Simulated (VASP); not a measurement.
# TiSi6Mo (P-6m2) in VASP: further runs

Runs on TiSi6Mo. Level: PBE. Tasks: single point.

Program: VASP 6.6.1. These are calculated values, not measurements. Logs are shortened: lines on timing, memory, paths and dates and some standing lists are left out, and cuts for length are marked.

### Step 1. The cell of the first run

Symmetry: P-6m2, No. 187, hexagonal system. The conventional cell has a = 5.222 Å, b = 5.222 Å, c = 4.810 Å, α = 90.00°, β = 90.00°, γ = 120.00°. Within 3.4 Å of Ti (site symmetry -6m2) lie 12 Si at 2.61 to 2.82 Å. Si (site symmetry mm2) has 8 Si at 2.56 to 2.86 Å and 2 Mo at 2.61 Å and 2 Ti at 2.82 Å within 3.4 Å. Si (site symmetry mm2) has 8 Si at 2.54 to 2.86 Å and 2 Ti at 2.61 Å and 2 Mo at 2.82 Å within 3.4 Å. Mo (site symmetry -6m2) has 12 Si at 2.61 to 2.82 Å within 3.4 Å.

### Step 2. Single point, PBE

INCAR

```
SYSTEM = TiSi6Mo
PREC = Accurate ; ENCUT = 500
EDIFF = 1E-6 ; ISMEAR = 0
SIGMA = 0.2 ; LREAL = .False.
LASPH = .True. ; NELM = 120
ALGO = Normal ; ISIF = 2
LWAVE = .False. ; LCHARG = .False.
GGA = PE ; NBANDS = 35
GGA_COMPAT = .False.
```

KPOINTS

```
regular mesh
0
Gamma
  4 4 4
  0 0 0
```

POSCAR

```
TiSi6Mo
1.0
    5.2219574589      0.0000000000      0.0000000000
   -2.6109787295      4.5223478169      0.0000000000
    0.0000000000      0.0000000000      4.8096325538
Ti Si Mo
1 6 1
Direct
    0.3333333333      0.6666666667      0.0000000000
    0.6606049821      0.8303024911      0.5000000000
    0.1696975089      0.3393950179      0.5000000000
    0.1696975089      0.8303024911      0.5000000000
    0.3419567936      0.1709783968      0.0000000000
    0.8290216032      0.6580432064      0.0000000000
    0.8290216032      0.1709783968      0.0000000000
    0.6666666667      0.3333333333      0.5000000000
```

Potentials or basis: VASP PAW PBE potentials, release 64 (Ti_sv, Si, Mo_sv).

Command:

```bash
> cat potpaw_PBE.64/Ti_sv/POTCAR potpaw_PBE.64/Si/POTCAR potpaw_PBE.64/Mo_sv/POTCAR > POTCAR
> mpirun -np 1 vasp_std > vasp.out
```

OUTCAR:

```text
SYSTEM = TiSi6Mo
   PREC = Accurate
   ENCUT = 500
   EDIFF = 1E-6
   ISMEAR = 0
   LREAL = .False.
   LASPH = .True.
   NELM = 120
   ISIF = 2
   GGA = PE

 ion  position               nearest neighbor table
   1  0.333  0.667  0.000-   6 2.61   5 2.61   7 2.61   7 2.61   6 2.61   5 2.61   2 2.82   2 2.82
                             3 2.82   3 2.82   4 2.82   4 2.82
   2  0.661  0.830  0.500-   3 2.56   4 2.56   8 2.61   8 2.61   3 2.66   4 2.66   1 2.82   1 2.82
                             7 2.86   7 2.86   6 2.86   6 2.86
   3  0.170  0.339  0.500-   2 2.56   4 2.56   8 2.61   8 2.61   2 2.66   4 2.66   1 2.82   1 2.82
                             7 2.86   7 2.86   5 2.86   5 2.86
   4  0.170  0.830  0.500-   2 2.56   3 2.56   8 2.61   8 2.61   2 2.66   3 2.66   1 2.82   1 2.82
                             6 2.86   6 2.86   5 2.86   5 2.86
   5  0.342  0.171  0.000-   6 2.54   7 2.54   1 2.61   1 2.61   6 2.68   7 2.68   8 2.82   8 2.82
                             4 2.86   4 2.86   3 2.86   3 2.86
   6  0.829  0.658  0.000-   5 2.54   7 2.54   1 2.61   1 2.61   5 2.68   7 2.68   8 2.82   8 2.82
                             4 2.86   4 2.86   2 2.86   2 2.86
   7  0.829  0.171  0.000-   5 2.54   6 2.54   1 2.61   1 2.61   5 2.68   6 2.68   8 2.82   8 2.82
                             3 2.86   3 2.86   2 2.86   2 2.86
   8  0.667  0.333  0.500-   3 2.61   2 2.61   4 2.61   4 2.61   3 2.61   2 2.61   7 2.82   7 2.82
                             5 2.82   5 2.82   6 2.82   6 2.82

  LATTYP: Found a hexagonal cell.
 ALAT       =     5.2219574589
 C/A-ratio  =     0.9210401639

  Lattice vectors:

 A1 = (   5.2219574589,   0.0000000000,   0.0000000000)
 A2 = (  -2.6109787295,   4.5223478169,   0.0000000000)
 A3 = (   0.0000000000,   0.0000000000,   4.8096325538)

Analysis of symmetry for initial positions (statically):
=====================================================================
 Subroutine PRICEL returns:
 Original cell was already a primitive cell.

 Routine SETGRP: Setting up the symmetry group for a
 hexagonal supercell.

 Subroutine GETGRP returns: Found 12 space group operations
 (whereof 12 operations were pure point group operations)
 out of a pool of 24 trial point group operations.

The static configuration has the point symmetry D_3h.

Analysis of symmetry for dynamics (positions and initial velocities):
=====================================================================
 Subroutine PRICEL returns:
 Original cell was already a primitive cell.

 Routine SETGRP: Setting up the symmetry group for a
 hexagonal supercell.

 Subroutine GETGRP returns: Found 12 space group operations
 (whereof 12 operations were pure point group operations)
 out of a pool of 24 trial point group operations.

The dynamic configuration has the point symmetry D_3h.

 Subroutine INISYM returns: Found 12 space group operations
 (whereof 12 operations are pure point group operations),
 and found     1 'primitive' translations

----------------------------------------------------------------------------------------

                                     Primitive cell

  volume of cell :     113.5819

  direct lattice vectors                    reciprocal lattice vectors
     5.221957459  0.000000000  0.000000000     0.191499071  0.110562040  0.000000000
    -2.610978730  4.522347817  0.000000000     0.000000000  0.221124080  0.000000000
     0.000000000  0.000000000  4.809632554     0.000000000  0.000000000  0.207916091

  length of vectors
     5.221957459  5.221957459  4.809632554     0.221124080  0.221124080  0.207916091

  position of ions in fractional coordinates (direct lattice)
     0.333333333  0.666666667  0.000000000
     0.660604982  0.830302491  0.500000000
     0.169697509  0.339395018  0.500000000
     0.169697509  0.830302491  0.500000000
     0.341956794  0.170978397  0.000000000
     0.829021603  0.658043206  0.000000000
     0.829021603  0.170978397  0.000000000
     0.666666667  0.333333333  0.500000000

  ion indices of the primitive-cell ions
   primitive index   ion index
                 1           1
                 2           2
                 3           3
                 4           4
                 5           5
                 6           6
                 7           7
                 8           8

----------------------------------------------------------------------------------------

 KPOINTS: regular mesh

Automatic generation of k-mesh.
 Grid dimensions read from file:
 generate k-points for:    4    4    4

 Generating k-lattice:

  Cartesian coordinates                     Fractional coordinates (reciprocal lattice)
     0.047874768  0.027640510  0.000000000     0.250000000  0.000000000  0.000000000
     0.000000000  0.055281020  0.000000000     0.000000000  0.250000000  0.000000000
     0.000000000  0.000000000  0.051979023     0.000000000  0.000000000  0.250000000

  Length of vectors
     0.055281020  0.055281020  0.051979023

  Shift w.r.t. Gamma in fractional coordinates (k-lattice)
     0.000000000  0.000000000  0.000000000

 Subroutine IBZKPT returns following result:
 ===========================================

 Found     12 irreducible k-points:

 Following reciprocal coordinates:
            Coordinates               Weight
  0.000000  0.000000  0.000000      1.000000
  0.250000  0.000000  0.000000      6.000000
  0.500000  0.000000  0.000000      3.000000
  0.250000  0.250000  0.000000      6.000000
  0.000000  0.000000  0.250000      2.000000
  0.250000  0.000000  0.250000     12.000000
  0.500000  0.000000  0.250000      6.000000
  0.250000  0.250000  0.250000     12.000000
  0.000000  0.000000  0.500000      1.000000
  0.250000  0.000000  0.500000      6.000000
  0.500000  0.000000  0.500000      3.000000
  0.250000  0.250000  0.500000      6.000000
   k-points           NKPTS =     12   k-points in BZ     NKDIM =     12   number of bands    NBANDS=     35
   number of dos      NEDOS =    301   number of ions     NIONS =      8
   total plane-waves  NPLWV =  57600
   dimension x,y,z NGX =    40 NGY =   40 NGZ =   36
   dimension x,y,z NGXF=    80 NGYF=   80 NGZF=   72
   ions per type =               1   6   1
   NGX,Y,Z   is equivalent  to a cutoff of  12.73, 12.73, 12.44 a.u.
   NGXF,Y,Z  is equivalent  to a cutoff of  25.47, 25.47, 24.89 a.u.
 SYSTEM =  TiSi6Mo
   PREC   = accura    normal or accurate (medium, high low for compatibility)
   ISTART =      0    job   : 0-new  1-cont  2-samecut
   ICHARG =      2    charge: 1-file 2-atom 10-const
   ISPIN  =      1    spin polarized calculation?
   LNONCOLLINEAR =      F non collinear calculations
   LSORBIT =      F    spin-orbit coupling
   LASPH  =      T    aspherical Exc in radial PAW
   ENCUT  =  500.0 eV  36.75 Ry    6.06 a.u.   9.52  9.52  8.77*2*pi/ulx,y,z
   NELM   =    120;   NELMIN=  2; NELMDL= -5     # of ELM steps
   EDIFF  = 0.1E-05   stopping-criterion for ELM
   LREAL  =      F    real-space projection
   EDIFFG = 0.1E-04   stopping-criterion for IOM
   NSW    =      0    number of steps for IOM
   IBRION =     -1    ionic relax: 0-MD 1-quasi-New 2-CG
   NFREE  =      0    steps in history (QN), initial steepest desc. (CG)
   ISIF   =      2    stress and relaxation
   ISYM   =      2    0-nonsym 1-usesym 2-fastsym
   POTIM  = 0.5000    time-step for ionic-motion
   TEBEG  =    0.0;   TEEND  =   0.0 temperature during run
   PSTRESS=    0.0 pullay stress
   NELECT =      50.0000    total number of electrons
   NUPDOWN=      -1.0000    fix difference up-down
   EMIN   =  10.00;   EMAX   =-10.00  energy-range for DOS
   EFERMI =   0.00;   METHOD = LEGACY
   ISMEAR =     0;   SIGMA  =   0.20  broadening in eV -4-tet -1-fermi 0-gaus
   EFERMI_NEDOS =   21; number of points for ismear=-14 and -15
   IALGO  =     38    algorithm
   IMIX   =      4    mixing-type and parameters
     AMIX     =   0.40;   BMIX     =  1.00
     AMIX_MAG =   1.60;   BMIX_MAG =  1.00
  volume/ion in A,a.u.               =      14.20        95.81
  Fermi-wavevector in a.u.,A,eV,Ry     =   1.245361  2.353390 21.101587  1.550923
  Thomas-Fermi vector in A             =   2.379586
   LORBIT       =      0    0 simple, 1 ext, 2 COOP (PROOUT), +10 PAW based schemes
   GGA     = PE    functional components
   LHFCALC =     F    Hartree Fock is set to
   AEXX    =    0.0000 exact exchange contribution
   IVDW    =     0    specifies the selected vdW correction
   LEPSILON=     F    determine dielectric tensor
   LRPA    =     F    only Hartree local field effects (RPA)
 non-spin polarized calculation
 Gauss-broadening in eV      SIGMA  =   0.20
  energy-cutoff  :      500.00
  volume of cell :      113.58
 maximum number of plane-waves:      2916
 NGX is ok and might be reduce to    40
   NGX = 19   NGY = 19   NGZ = 17

 number of electron      49.9999998 magnetization

 Free energy of the ion-electron system (eV)
  ---------------------------------------------------
  ext. energy  EPLUGINS =         0.00000000
  ---------------------------------------------------
  free energy    TOTEN  =       -50.42684167 eV

  energy without entropy =      -50.28517314  energy(sigma->0) =      -50.35600740

 E-fermi :  11.0488     XC(G=0): -11.7391

 val. band max:       11.0263173369   @ k =   0.2500   0.0000   0.5000
 cond. band min:      11.0718804900   @ k =   0.0000   0.0000   0.5000
 fundamental gap:      0.0455631531
 Fermi energy:        11.0488417659

 k-point     1 :       0.0000    0.0000    0.0000
  band No.  band energies     occupation
      1     -49.9630      2.00000
      2     -45.8061      2.00000
      3     -24.1510      2.00000
      4     -24.1510      2.00000
      5     -24.1010      2.00000
      6     -22.1460      2.00000
[... 27 lines left out ...]
     34      13.6560      0.00000
     35      13.6562      0.00000
[... 387 lines left out ...]
      5     -24.1047      2.00000
      6     -22.1490      2.00000
[... 27 lines left out ...]
     34      13.9908      0.00000
     35      15.1914      0.00000

------------------------ aborting loop because EDIFF is reached ----------------------------------------

  FORCE on cell =-STRESS in cart. coord.  units (eV):
  Direction    XX          YY          ZZ          XY          YZ          ZX
  --------------------------------------------------------------------------------------
  -------------------------------------------------------------------------------------
  Total       -0.0509429     -0.0509429      0.1842444      0.0000000      0.0000000      0.0000000
  in kB       -0.7185965     -0.7185965      2.5989369      0.0000000      0.0000000      0.0000000
  external PRESSURE =       0.3872480 kB  Pullay stress =       0.0000000 kB

 VOLUME and BASIS-vectors are now :
 -----------------------------------------------------------------------------
  energy-cutoff  :      500.00
  volume of cell :      113.58
      direct lattice vectors                 reciprocal lattice vectors
     5.221957459  0.000000000  0.000000000     0.191499071  0.110562040  0.000000000
    -2.610978730  4.522347817  0.000000000     0.000000000  0.221124080  0.000000000
     0.000000000  0.000000000  4.809632554     0.000000000  0.000000000  0.207916091

 POSITION                                       TOTAL-FORCE (eV/Angst)
 -----------------------------------------------------------------------------------
     -0.00000      3.01490      0.00000         0.000000      0.000000     -0.000000
      1.28175      3.75492      2.40482         0.008050      0.004648      0.000000
     -0.00000      1.53486      2.40482         0.000000     -0.009295     -0.000000
     -1.28175      3.75492      2.40482        -0.008050      0.004648      0.000000
      1.33926      0.77322      0.00000        -0.024130     -0.013932     -0.000000
      2.61098      2.97590      0.00000        -0.000000      0.027863     -0.000000
      3.88269      0.77322      0.00000         0.024130     -0.013932     -0.000000
      2.61098      1.50745      2.40482         0.000000      0.000000     -0.000000
 -----------------------------------------------------------------------------------
    total drift:                                0.000000     -0.000000      0.000000

  FREE ENERGIE OF THE ION-ELECTRON SYSTEM (eV)
  ---------------------------------------------------
  free  energy   TOTEN  =       -50.4268416667 eV

  energy  without entropy=      -50.2851731430  energy(sigma->0) =      -50.35600740
```

Wall time 63 s (1 thread of Intel Xeon (Emerald Rapids), shared host); peak memory 0.24 GiB.

What came out:

| Property | Result |
| --- | --- |
| Free energy | -50.4268 eV |
| Pressure | 0.0 GPa |
| Largest force | 0.028 eV/Å |
| Band gap on the k mesh | zero (bands 25 and 26 overlap by 0.55 eV) |

Forces in eV/Å, atoms in the order of the input:
```
Ti   0.000  0.000  0.000
Si   0.008  0.005  0.000
Si   0.000 -0.009  0.000
Si  -0.008  0.005  0.000
Si  -0.024 -0.014  0.000
Si   0.000  0.028  0.000
Si   0.024 -0.014  0.000
Mo   0.000  0.000  0.000
```

Stress tensor (GPa, compression positive):
```
-0.07  0.00  0.00
 0.00 -0.07  0.00
 0.00  0.00  0.26
```

### Step 3. Single point, PBE

This run uses another cell than the first one, of 14.26 Å³/atom.

INCAR

```
PREC     = Accurate       # precision mode
ENCUT    = 500            # plane-wave cutoff, eV
EDIFF    = 1E-6           # SCF threshold, eV
ISMEAR   = 0              # smearing method
SIGMA    = 0.2            # smearing width, eV
LREAL    = F              # projectors in reciprocal space
LASPH    = T              # aspherical terms in the spheres
NELM     = 120            # most SCF steps
ALGO     = Normal         # electronic algorithm
ISIF     = 2              # what is computed and relaxed
LWAVE    = F              # write WAVECAR
LCHARG   = T              # write CHGCAR
GGA      = PE             # functional
LELF     = T              # ELF
LVHAR    = T            
NBANDS   = 35             # bands
GGA_COMPAT= F
```

KPOINTS

```
Automatic mesh
0
Gamma
  3 3 4
```

POSCAR

```
TiSi6Mo
1.0
    5.1778401576     -0.0000000025      0.0000000000
   -2.5889200766      4.4841411145      0.0000000000
    0.0000000000      0.0000000000      4.9132777937
Ti Si Mo
1 6 1
Direct
    0.3333333333      0.6666666667      0.0000000000
    0.6660685645      0.8330342823      0.5000000000
    0.1669657177      0.8330342823      0.5000000000
    0.1669657177      0.3339314355      0.5000000000
    0.3366599969      0.1683299984      0.0000000000
    0.8316700016      0.1683299984      0.0000000000
    0.8316700016      0.6633400031      0.0000000000
    0.6666666667      0.3333333333      0.5000000000
```

Potentials or basis: VASP PAW PBE potentials, release 64 (Ti_sv, Si, Mo_sv).

Command:

```bash
> cat potpaw_PBE.64/Ti_sv/POTCAR potpaw_PBE.64/Si/POTCAR potpaw_PBE.64/Mo_sv/POTCAR > POTCAR
> mpirun -np 1 vasp_std > vasp.out
```

Run time: 52 s. Hardware: 1 thread of Intel Xeon 8481C, shared host; peak memory 0.24 GiB.

The run converged. Its results:

```yaml
Free_energy: -50.4452 eV
Pressure: -0.1 GPa
Largest_force: 0.028 eV/Å
Band_gap_on_the_k_mesh: zero (bands 25 and 26 overlap by 0.74 eV)
```

Forces on the atoms (eV/Å):
```
Ti   0.000  0.000  0.000
Si  -0.003 -0.002  0.000
Si   0.003 -0.002  0.000
Si   0.000  0.004  0.000
Si   0.024  0.014  0.000
Si  -0.024  0.014  0.000
Si   0.000 -0.028  0.000
Mo   0.000  0.000  0.000
```

Stress tensor (GPa, compression positive):
```
-0.13  0.00  0.00
 0.00 -0.13  0.00
 0.00  0.00  0.06
```

Levels at points of the mesh, in eV from the Fermi level:
| k point | band 23 | band 24 | band 25 | band 26 | band 27 | band 28 |
| --- | --- | --- | --- | --- | --- | --- |
| (0.00, 0.00, 0.00) | -2.17 | -1.76 | -1.76 | -0.42 | 1.48 | 1.72 |
| (0.00, 0.00, 0.50) | -0.14 | -0.14 | 0.08 | 0.08 | 0.35 | 0.88 |

Caveat: the k points lie up to 0.47 Å⁻¹ apart, too coarse for converged energies and pressures of a metal.

The gap in the log of VASP goes by the Fermi energy; the results here count the filled bands.